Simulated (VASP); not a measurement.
Input of a VASP 6.6.1 run:

Contents of INCAR:

```
SYSTEM = ZnSO
ALGO = Normal
DIPOL = 0.5 0.5 0.312
EDIFF = 1E-7
EDIFFG = -0.025
ENCUT = 520
GGA = PE
GGA_COMPAT = .False.
IBRION = 2
IDIPOL = 3
ISIF = 2
ISMEAR = 0
ISPIN = 2
IVDW = 12
LASPH = .True.
LCHARG = .False.
LDIPOL = .True.
LORBIT = 11
LREAL = .False.
LWAVE = .False.
MAGMOM = 0 0 2
NELM = 200
NELMDL = -8
NELMIN = 4
NSW = 36
PREC = Accurate
SIGMA = 0.05
```

Contents of KPOINTS:

```
k-points
0
Gamma
  9 9 1
  0 0 0
```

File POSCAR:

```
ZnSO
1.0
    3.2718507615      0.0000000000      0.0000000000
   -1.6359253808      2.8335058768      0.0000000000
    0.0000000000      0.0000000000     15.5000000000
Zn O S
1 1 1
Selective dynamics
Direct
    0.3333333333      0.6666666667      0.2580645161  F F F
    0.6666666667      0.3333333333      0.2580645161  F F F
    0.6666666667      1.3333333333      0.4200392187  F F T
```

Potentials or basis: VASP PAW PBE potentials, release 64 (Zn, O, S).

Launch:

```console
$ cat potpaw_PBE.64/Zn/POTCAR potpaw_PBE.64/O/POTCAR potpaw_PBE.64/S/POTCAR > POTCAR
$ mpirun -np 1 vasp_std > vasp.out
```

Problem. Predict the site moments.

Solution. Zn -0.00; O +0.10; S +0.65 μB.

Problem. Estimate the energy gained by relaxing.

Solution. 21.5 meV/atom.

Problem. What does it give for the net moment?

Solution. 1.15 μB per cell.

Final structure:
```yaml
crystal:
  lattice:
    - [3.27185, 0.00000, 0.00000]
    - [-1.63593, 2.83351, 0.00000]
    - [0.00000, 0.00000, 15.50000]
  atoms:
    - { symbol: Zn, position: [0.33333, 0.66667, 0.25806] }
    - { symbol: O, position: [0.66667, 0.33333, 0.25806] }
    - { symbol: S, position: [0.66667, 0.33333, 0.44541] }
```

Time and hardware: the PBE+D3(BJ) relaxation behind this (3 atoms in its input) took 8.8 min (wall time) on one MPI rank of Intel Xeon 8259CL. The host was shared with other jobs.
